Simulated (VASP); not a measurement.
Here is a VASP 6.6.1 calculation.

File INCAR:

```
PREC = Accurate
ENCUT = 600
EDIFF = 1E-6
ISMEAR = 0
SIGMA = 0.1
LREAL = False
LASPH = True
NELM = 60
ALGO = Fast
ISIF = 3
LWAVE = False
LCHARG = False
GGA = PE
IBRION = 2
NSW = 100
EDIFFG = -0.01
```

File KPOINTS:

```
regular mesh
0
Gamma
  14 14 14
```

File POSCAR:

```
AlNi3
1.0
    0.0000000000      2.8349965488      2.8349965488
    2.8349965488      0.0000000000      2.8349965488
    2.8349965488      2.8349965488      0.0000000000
Al Ni
1 3
Direct
    0.5000000000      0.5000000000      0.5000000000
    0.2500000000      0.2500000000      0.2500000000
    0.0000000000      0.0000000000      0.0000000000
    0.7500000000      0.7500000000      0.7500000000
```

Potentials or basis: VASP PAW PBE potentials, release 64 (Al, Ni).

Run with:

```sh
$ cat potpaw_PBE.64/Al/POTCAR potpaw_PBE.64/Ni/POTCAR > POTCAR
$ mpirun -np 1 vasp_std > vasp.out
```

Q: Predict the space group after relaxing (to 0.1 Å).

A: Fm-3m (No. 225).

Q: What does it give for the band gap on the k mesh?

A: Zero (an odd number of electrons rules out a gap without spin polarisation).

Q: Estimate the relaxed volume.

A: 11.40 Å³/atom.

Q: Estimate the relaxed cell.

A: a = 4.010 Å, b = 4.010 Å, c = 4.010 Å, α = 60.00°, β = 60.00°, γ = 60.00°.

Final structure:
```
Al Ni
1.0
     0.00000    2.83538    2.83538
     2.83538    0.00000    2.83538
     2.83538    2.83538    0.00000
Al Ni
1 3
Direct
  0.50000 0.50000 0.50000
  0.25000 0.25000 0.25000
  0.00000 0.00000 0.00000
  0.75000 0.75000 0.75000
```

Spin polarisation is off, so any magnetic state and its effect on volume and gap are missing.

Run time: the PBE cell relaxation behind this (4 atoms in its input) took 1.7 min on one MPI rank of Intel Xeon 6975P-C (Granite Rapids). The host was shared with other jobs.
